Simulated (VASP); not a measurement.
# Ru (P6_3/mmc) in VASP: notebook

The runs below take Ru through electric field gradients, with r2SCAN.

Everything below comes from runs of VASP 6.6.1. Logs are shortened: lines on timing, memory, paths and dates and some standing lists are left out, and cuts for length are marked.

## (1) The cell of the first run

It takes space group P6_3/mmc (No. 194, hexagonal). Conventional cell: a = 2.685 Å, b = 2.685 Å, c = 4.232 Å, α = 90.00°, β = 90.00°, γ = 120.00°. Within 3.5 Å of Ru (site symmetry -6m2) lie 12 Ru at 2.62 to 2.69 Å.

## (2) Electric field gradients, r2SCAN (13.21 Å³/atom)

Input file POSCAR:

```
Ru
1.0
    2.6850704242      0.0000000000      0.0000000000
   -1.3425352121      2.3253391983      0.0000000000
    0.0000000000      0.0000000000      4.2322336827
Ru
2
Direct
    0.3333333333      0.6666666667      0.2500000000
    0.6666666667      0.3333333333      0.7500000000
```

Input file INCAR.step1:

```
PREC = Accurate ; ENCUT = 520
ISMEAR = -1 ; SIGMA = 0.05
LREAL = False ; LASPH = True
NELM = 60 ; NBANDS = 21
GGA = PE ; ALGO = Normal
EDIFF = 1E-4 ; LWAVE = True
LCHARG = False
```

Input file INCAR.step2:

```
PREC = Accurate ; ENCUT = 520
EDIFF = 1E-8 ; ISMEAR = -1
SIGMA = 0.05 ; LREAL = False
LASPH = True ; NELM = 60
ALGO = Normal ; ISIF = 2
LWAVE = False ; LCHARG = False
METAGGA = R2SCAN ; LMIXTAU = True
LEFG = True ; NBANDS = 21
ISTART = 1
```

Input file KPOINTS:

```
regular mesh
0
Gamma
  14 14 8
```

Potentials or basis: VASP PAW PBE potentials, release 64 (Ru_pv).

Launch:

```
$ cat potpaw_PBE.64/Ru_pv/POTCAR > POTCAR
$ cp INCAR.step1 INCAR
$ mpirun -np 1 vasp_std > vasp.out
$ cp INCAR.step2 INCAR
$ mpirun -np 1 vasp_std > vasp.out
```

OUTCAR:

```text
PREC = Accurate
   ENCUT = 520
   EDIFF = 1E-8
   ISMEAR = -1
   LREAL = False
   LASPH = True
   NELM = 60
   ISIF = 2
   METAGGA = R2SCAN
   ISTART = 1

 ion  position               nearest neighbor table
   1  0.333  0.667  0.250-   2 2.62   2 2.62   2 2.62   2 2.62   2 2.62   2 2.62
   2  0.667  0.333  0.750-   1 2.62   1 2.62   1 2.62   1 2.62   1 2.62   1 2.62

  LATTYP: Found a hexagonal cell.
 ALAT       =     2.6850704242
 C/A-ratio  =     1.5762095640

  Lattice vectors:

 A1 = (   2.6850704242,   0.0000000000,   0.0000000000)
 A2 = (  -1.3425352121,   2.3253391983,   0.0000000000)
 A3 = (   0.0000000000,   0.0000000000,   4.2322336827)

Analysis of symmetry for initial positions (statically):
=====================================================================
 Subroutine PRICEL returns:
 Original cell was already a primitive cell.

 Routine SETGRP: Setting up the symmetry group for a
 hexagonal supercell.

 Subroutine GETGRP returns: Found 24 space group operations
 (whereof 12 operations were pure point group operations)
 out of a pool of 24 trial point group operations.

The static configuration has the point symmetry D_3d.
 The point group associated with its full space group is D_6h.

Analysis of symmetry for dynamics (positions and initial velocities):
=====================================================================
 Subroutine PRICEL returns:
 Original cell was already a primitive cell.

 Routine SETGRP: Setting up the symmetry group for a
 hexagonal supercell.

 Subroutine GETGRP returns: Found 24 space group operations
 (whereof 12 operations were pure point group operations)
 out of a pool of 24 trial point group operations.

The dynamic configuration has the point symmetry D_3d.
 The point group associated with its full space group is D_6h.

 Subroutine INISYM returns: Found 24 space group operations
 (whereof 12 operations are pure point group operations),
 and found     1 'primitive' translations

----------------------------------------------------------------------------------------

                                     Primitive cell

  volume of cell :      26.4248

  direct lattice vectors                    reciprocal lattice vectors
[... 115 lines left out ...]
   IVDW    =     0    specifies the selected vdW correction
   LEPSILON=     F    determine dielectric tensor
   LRPA    =     F    only Hartree local field effects (RPA)
 non-spin polarized calculation
  energy-cutoff  :      520.00
  volume of cell :       26.42
 maximum number of plane-waves:       728
 NGX is ok and might be reduce to    20

 number of electron      27.9999994 magnetization

 Free energy of the ion-electron system (eV)
  ---------------------------------------------------
  ext. energy  EPLUGINS =         0.00000000
  ---------------------------------------------------
  free energy    TOTEN  =       -50.83902342 eV

  energy without entropy =      -50.82371922  energy(sigma->0) =      -50.83137132

 E-fermi :  13.2276     XC(G=0): -15.6028

 val. band max:       13.2188639595   @ k =   0.2857   0.1429   0.1250
 cond. band min:      13.2459959237   @ k =   0.4286   0.0714   0.2500
 fundamental gap:      0.0271319642
 Fermi energy:        13.2276159731

 k-point     1 :       0.0000    0.0000    0.0000
  band No.  band energies     occupation
      1     -31.9790      2.00000
      2     -30.8756      2.00000
      3     -30.8756      2.00000
      4     -30.6727      2.00000
      5     -30.6727      2.00000
      6     -30.6211      2.00000
[... 565 lines left out ...]
     20      21.6422      0.00000
     21      21.9560      0.00000

 [... further k-points ...]
[... 5 lines left out ...]
  --------------------------------------------------------------------------------------
  -------------------------------------------------------------------------------------
  Total        1.5099664      1.5099664      1.5723515      0.0000000      0.0000000      0.0000000
  in kB       91.5516605     91.5516605     95.3341700      0.0000000      0.0000000      0.0000000
  external PRESSURE =      92.8124970 kB  Pullay stress =       0.0000000 kB

 VOLUME and BASIS-vectors are now :
 -----------------------------------------------------------------------------
  energy-cutoff  :      520.00
  volume of cell :       26.42
      direct lattice vectors                 reciprocal lattice vectors
     2.685070424  0.000000000  0.000000000     0.372429710  0.215022393  0.000000000
    -1.342535212  2.325339198  0.000000000     0.000000000  0.430044787  0.000000000
     0.000000000  0.000000000  4.232233683     0.000000000  0.000000000  0.236281849

 POSITION                                       TOTAL-FORCE (eV/Angst)
 -----------------------------------------------------------------------------------
     -0.00000      1.55023      1.05806        -0.000000      0.000000      0.000000
      1.34254      0.77511      3.17418         0.000000      0.000000      0.000000
 -----------------------------------------------------------------------------------
    total drift:                               -0.000000      0.000000     -0.000000

  FREE ENERGIE OF THE ION-ELECTRON SYSTEM (eV)
  ---------------------------------------------------
  free  energy   TOTEN  =       -50.8390234241 eV

  energy  without entropy=      -50.8237192193  energy(sigma->0) =      -50.83137132

 Electric field gradients (V/A^2)
---------------------------------------------------------------------
 ion       V_xx      V_yy      V_zz      V_xy      V_xz      V_yz
---------------------------------------------------------------------
   1       7.450     7.451   -14.901     0.001     0.000    -0.000
   2       7.450     7.451   -14.901     0.001    -0.000     0.000
---------------------------------------------------------------------

 Electric field gradients after diagonalization (V/A^2)
 (convention: |V_zz| > |V_xx| > |V_yy|)
----------------------------------------------------------------------
 ion       V_xx      V_yy      V_zz     asymmetry (V_yy - V_xx)/ V_zz
----------------------------------------------------------------------
   1       7.452     7.449   -14.901       0.000
   2       7.452     7.449   -14.901       0.000
----------------------------------------------------------------------

           NMR quadrupolar parameters

 Cq : quadrupolar parameter    Cq=e*Q*V_zz/h
 eta: asymmetry parameters     (V_yy - V_xx)/ V_zz
 Q  : nuclear electric quadrupole moment in mb (millibarn)
----------------------------------------------------------------------
 ion       Cq(MHz)       eta       Q (mb)
----------------------------------------------------------------------
   1      -0.036       0.000       1.000
   2      -0.036       0.000       1.000
----------------------------------------------------------------------
```

OSZICAR.step1:

```text
N       E                     dE             d eps       ncg     rms          rms(c)
DAV:   1     0.286538989577E+03    0.28654E+03   -0.17538E+04  5048   0.149E+03
DAV:   2    -0.139046004657E+02   -0.30044E+03   -0.29093E+03  5210   0.446E+02
DAV:   3    -0.196952123830E+02   -0.57906E+01   -0.57540E+01  5900   0.693E+01
DAV:   4    -0.197372921813E+02   -0.42080E-01   -0.42014E-01  6200   0.570E+00
DAV:   5    -0.197378979609E+02   -0.60578E-03   -0.60301E-03  5732   0.608E-01    0.190E+01
DAV:   6    -0.185136839960E+02    0.12242E+01   -0.26791E+00  5850   0.161E+01    0.547E+00
DAV:   7    -0.184316752420E+02    0.82009E-01   -0.47710E-01  5720   0.520E+00    0.110E+00
DAV:   8    -0.184237777861E+02    0.78975E-02   -0.17683E-02  5475   0.119E+00    0.369E-01
DAV:   9    -0.184234015886E+02    0.37620E-03   -0.66306E-04  5634   0.276E-01    0.358E-02
DAV:  10    -0.184234093502E+02   -0.77615E-05   -0.53559E-05  3285   0.770E-02
   1 F= -.18423409E+02 E0= -.18415511E+02  d E =-.157962E-01
```

Wall time 3.4 min (1 thread of Intel Xeon 8481C, shared host); peak memory 0.18 GiB.

Results:

```
Free energy                             : -50.8390 eV
Pressure                                : 9.3 GPa
Band gap on the k mesh                  : zero (bands 14 and 15 overlap by 3.43 eV)
Largest electric field gradient by atom : Ru -14.9 V/Å²
```

Levels at points of the mesh, in eV from the Fermi level:
```
           k point  band 10  band 11  band 12  band 13  band 14  band 15  band 16  band 17  band 18  band 19
(0.00, 0.00, 0.00)    -2.81    -2.58    -2.07    -2.07    -1.55    -1.55     1.28     1.28     1.44     8.41
(0.50, 0.00, 0.00)    -3.31    -2.23    -1.93    -1.61     1.53     1.99     2.10     4.39     6.62     8.41
(0.00, 0.00, 0.50)    -3.01    -3.01    -3.01    -2.89    -2.89     0.60     0.60     0.60     0.60     8.41
(0.50, 0.00, 0.50)    -4.92    -1.17    -1.17     0.49     0.49     1.81     1.81     3.66     3.66     8.41
```

Electric field gradients, principal values (V/Å²):
| atom | least | middle | greatest (by size) |
| --- | --- | --- | --- |
| 1 Ru | 7.449 | 7.452 | -14.901 |
| 2 Ru | 7.449 | 7.452 | -14.901 |

Caveat: the cell stands under pressure; an empty level that is flat over the whole mesh can mark a ghost state of the potentials, or a narrow d or f band; without QUAD_EFG the Cq values of the log hold for a quadrupole moment of 1 mb, not for the nuclei; the PAW data sets were made with another functional, which shifts forces and pressure a little.

## (3) Electric field gradients, r2SCAN

This run uses another cell than the first one, of 13.55 Å³/atom.

Input file POSCAR:

```
Ru
1.0
    2.7078263433      0.0000000000      0.0000000000
   -1.3539131716      2.3450464023      0.0000000000
    0.0000000000      0.0000000000      4.2681017800
Ru
2
Direct
    0.3333333333      0.6666666667      0.2500000000
    0.6666666667      0.3333333333      0.7500000000
```

Edit INCAR.step1 of step 2 so:

```diff
@@ -3,3 +3,3 @@
 LREAL = False ; LASPH = True
-NELM = 60 ; NBANDS = 21
+NELM = 80 ; NBANDS = 21
 GGA = PE ; ALGO = Normal
```

Edit INCAR.step2 of step 2 so:

```diff
@@ -3,3 +3,3 @@
 SIGMA = 0.05 ; LREAL = False
-LASPH = True ; NELM = 60
+LASPH = True ; NELM = 80
 ALGO = Normal ; ISIF = 2
```

Input file KPOINTS:

```
Automatic mesh
0
Gamma
  14 14 8
```

Potentials or basis: VASP PAW PBE potentials, release 64 (Ru_pv).

Launch:

```
$ cat potpaw_PBE.64/Ru_pv/POTCAR > POTCAR
$ cp INCAR.step1 INCAR
$ mpirun -np 1 vasp_std > vasp.out
$ cp INCAR.step2 INCAR
$ mpirun -np 1 vasp_std > vasp.out
```

OUTCAR:

```text
PREC = Accurate
   ENCUT = 520
   EDIFF = 1E-8
   ISMEAR = -1
   LREAL = False
   LASPH = True
   NELM = 80
   ISIF = 2
   METAGGA = R2SCAN
   ISTART = 1

 ion  position               nearest neighbor table
   1  0.333  0.667  0.250-   2 2.65   2 2.65   2 2.65   2 2.65   2 2.65   2 2.65
   2  0.667  0.333  0.750-   1 2.65   1 2.65   1 2.65   1 2.65   1 2.65   1 2.65

  LATTYP: Found a hexagonal cell.
 ALAT       =     2.7078263433
 C/A-ratio  =     1.5762095640

  Lattice vectors:

 A1 = (   2.7078263433,   0.0000000000,   0.0000000000)
 A2 = (  -1.3539131716,   2.3450464023,   0.0000000000)
 A3 = (   0.0000000000,   0.0000000000,   4.2681017800)
[... 789 lines left out ...]
  free  energy   TOTEN  =       -50.8589351877 eV

  energy  without entropy=      -50.8431411722  energy(sigma->0) =      -50.85103818

 Electric field gradients (V/A^2)
---------------------------------------------------------------------
 ion       V_xx      V_yy      V_zz      V_xy      V_xz      V_yz
---------------------------------------------------------------------
   1       7.073     7.075   -14.147     0.002     0.000    -0.000
   2       7.073     7.075   -14.147     0.002    -0.000     0.000
---------------------------------------------------------------------

 Electric field gradients after diagonalization (V/A^2)
 (convention: |V_zz| > |V_xx| > |V_yy|)
----------------------------------------------------------------------
 ion       V_xx      V_yy      V_zz     asymmetry (V_yy - V_xx)/ V_zz
----------------------------------------------------------------------
   1       7.076     7.072   -14.147       0.000
   2       7.076     7.072   -14.147       0.000
----------------------------------------------------------------------

           NMR quadrupolar parameters

 Cq : quadrupolar parameter    Cq=e*Q*V_zz/h
 eta: asymmetry parameters     (V_yy - V_xx)/ V_zz
 Q  : nuclear electric quadrupole moment in mb (millibarn)
----------------------------------------------------------------------
 ion       Cq(MHz)       eta       Q (mb)
----------------------------------------------------------------------
   1      -0.034       0.000       1.000
   2      -0.034       0.000       1.000
----------------------------------------------------------------------
```

Wall time 3.5 min (1 thread of Intel Xeon 8481C, shared host); peak memory 0.18 GiB.

Results:

- Free energy: -50.8589 eV
- Pressure: 0.1 GPa
- Band gap on the k mesh: zero (bands 14 and 15 overlap by 3.29 eV)
- Largest electric field gradient by atom: Ru -14.1 V/Å²

Electric field gradients, principal values (V/Å²):
```tsv
atom	least	middle	greatest (by size)
1 Ru	7.072	7.076	-14.147
2 Ru	7.072	7.076	-14.147
```

Caveat: an empty level that is flat over the whole mesh can mark a ghost state of the potentials, or a narrow d or f band; without QUAD_EFG the Cq values of the log hold for a quadrupole moment of 1 mb, not for the nuclei; the PAW data sets were made with another functional, which shifts forces and pressure a little.

## (4) Electric field gradients, r2SCAN (13.89 Å³/atom)

This run uses another cell than the first one, of 13.89 Å³/atom.

Input file POSCAR:

```
Ru
1.0
    2.7302060883      0.0000000000      0.0000000000
   -1.3651030441      2.3644278300      0.0000000000
    0.0000000000      0.0000000000      4.3033769481
Ru
2
Direct
    0.3333333333      0.6666666667      0.2500000000
    0.6666666667      0.3333333333      0.7500000000
```

Input file INCAR.step1:

```
SYSTEM = Ru
PREC = Accurate ; ENCUT = 520
ISMEAR = -1 ; SIGMA = 0.05
LREAL = .FALSE. ; LASPH = .TRUE.
NELM = 100 ; NBANDS = 21
GGA = PE ; ALGO = Normal
EDIFF = 1E-4 ; LWAVE = .TRUE.
LCHARG = .FALSE.
```

Input file INCAR.step2:

```
SYSTEM = Ru
PREC = Accurate ; ENCUT = 520
EDIFF = 1E-8 ; ISMEAR = -1
SIGMA = 0.05 ; LREAL = .FALSE.
LASPH = .TRUE. ; NELM = 100
ALGO = Normal ; ISIF = 2
LWAVE = .FALSE. ; LCHARG = .FALSE.
METAGGA = R2SCAN ; LMIXTAU = .TRUE.
LEFG = .TRUE. ; NBANDS = 21
ISTART = 1
```

Input file KPOINTS:

```
regular mesh
0
G
  14 14 8
  0 0 0
```

Potentials or basis: VASP PAW PBE potentials, release 64 (Ru_pv).

Launch:

```
$ cat potpaw_PBE.64/Ru_pv/POTCAR > POTCAR
$ cp INCAR.step1 INCAR
$ mpirun -np 1 vasp_std > vasp.out
$ cp INCAR.step2 INCAR
$ mpirun -np 1 vasp_std > vasp.out
```

OUTCAR:

```text
SYSTEM = Ru
   PREC = Accurate
   ENCUT = 520
   EDIFF = 1E-8
   ISMEAR = -1
   LREAL = .FALSE.
   LASPH = .TRUE.
   NELM = 100
   ISIF = 2
   METAGGA = R2SCAN
   ISTART = 1

 ion  position               nearest neighbor table
   1  0.333  0.667  0.250-   2 2.67   2 2.67   2 2.67   2 2.67   2 2.67   2 2.67
   2  0.667  0.333  0.750-   1 2.67   1 2.67   1 2.67   1 2.67   1 2.67   1 2.67

  LATTYP: Found a hexagonal cell.
 ALAT       =     2.7302060883
 C/A-ratio  =     1.5762095640

  Lattice vectors:

 A1 = (   2.7302060883,   0.0000000000,   0.0000000000)
[... 791 lines left out ...]
  free  energy   TOTEN  =       -50.8428539191 eV

  energy  without entropy=      -50.8265900910  energy(sigma->0) =      -50.83472201

 Electric field gradients (V/A^2)
---------------------------------------------------------------------
 ion       V_xx      V_yy      V_zz      V_xy      V_xz      V_yz
---------------------------------------------------------------------
   1       6.718     6.720   -13.438     0.002     0.000     0.000
   2       6.718     6.720   -13.438     0.002     0.000     0.000
---------------------------------------------------------------------

 Electric field gradients after diagonalization (V/A^2)
 (convention: |V_zz| > |V_xx| > |V_yy|)
----------------------------------------------------------------------
 ion       V_xx      V_yy      V_zz     asymmetry (V_yy - V_xx)/ V_zz
----------------------------------------------------------------------
   1       6.722     6.716   -13.438       0.000
   2       6.722     6.716   -13.438       0.000
----------------------------------------------------------------------

           NMR quadrupolar parameters

 Cq : quadrupolar parameter    Cq=e*Q*V_zz/h
 eta: asymmetry parameters     (V_yy - V_xx)/ V_zz
 Q  : nuclear electric quadrupole moment in mb (millibarn)
----------------------------------------------------------------------
 ion       Cq(MHz)       eta       Q (mb)
----------------------------------------------------------------------
   1      -0.032       0.000       1.000
   2      -0.032       0.000       1.000
----------------------------------------------------------------------
```

OUTCAR.step1:

```text
SYSTEM = Ru
   PREC = Accurate
   ENCUT = 520
   ISMEAR = -1
   LREAL = .FALSE.
   LASPH = .TRUE.
[... 799 lines left out ...]
     -0.00000      1.57629      1.07584        -0.000000      0.000000      0.000000
      1.36510      0.78814      3.22753         0.000000     -0.000000      0.000000
 -----------------------------------------------------------------------------------
    total drift:                                0.000000     -0.000000      0.000000

  FREE ENERGIE OF THE ION-ELECTRON SYSTEM (eV)
  ---------------------------------------------------
  free  energy   TOTEN  =       -18.4696653065 eV

  energy  without entropy=      -18.4528843704  energy(sigma->0) =      -18.46127484
```

OSZICAR.step1:

```text
N       E                     dE             d eps       ncg     rms          rms(c)
DAV:   1     0.286556381610E+03    0.28656E+03   -0.17597E+04  5056   0.148E+03
DAV:   2    -0.139991895049E+02   -0.30056E+03   -0.29140E+03  5180   0.443E+02
DAV:   3    -0.197957471400E+02   -0.57966E+01   -0.57642E+01  5870   0.688E+01
DAV:   4    -0.198399330753E+02   -0.44186E-01   -0.44125E-01  6424   0.571E+00
DAV:   5    -0.198404922521E+02   -0.55918E-03   -0.55678E-03  5676   0.555E-01    0.168E+01
DAV:   6    -0.185484778702E+02    0.12920E+01   -0.29668E+00  5815   0.168E+01    0.429E+00
DAV:   7    -0.184772763055E+02    0.71202E-01   -0.40690E-01  5740   0.468E+00    0.984E-01
DAV:   8    -0.184702509355E+02    0.70254E-02   -0.15416E-02  5567   0.102E+00    0.363E-01
DAV:   9    -0.184696544755E+02    0.59646E-03   -0.99994E-04  5705   0.337E-01    0.336E-02
DAV:  10    -0.184696653065E+02   -0.10831E-04   -0.58218E-05  3381   0.800E-02
   1 F= -.18469665E+02 E0= -.18461275E+02  d E =-.167809E-01
```

Wall time 3.5 min (1 thread of Intel Xeon 8481C, shared host); peak memory 0.18 GiB.

What came out:

- Free energy: -50.8429 eV
- Pressure: -7.8 GPa
- Band gap on the k mesh: zero (bands 14 and 15 overlap by 3.16 eV)
- Largest electric field gradient by atom: Ru -13.4 V/Å²

Electric field gradients, principal values (V/Å²):
```csv
atom,least,middle,greatest (by size)
1 Ru,6.716,6.722,-13.438
2 Ru,6.716,6.722,-13.438
```

Caveat: the cell stands under tension; without QUAD_EFG the Cq values of the log hold for a quadrupole moment of 1 mb, not for the nuclei; the PAW data sets were made with another functional, which shifts forces and pressure a little.

(Continued in part 2 of 2.)

The gap in the log of VASP goes by the Fermi energy; the results here count the filled bands.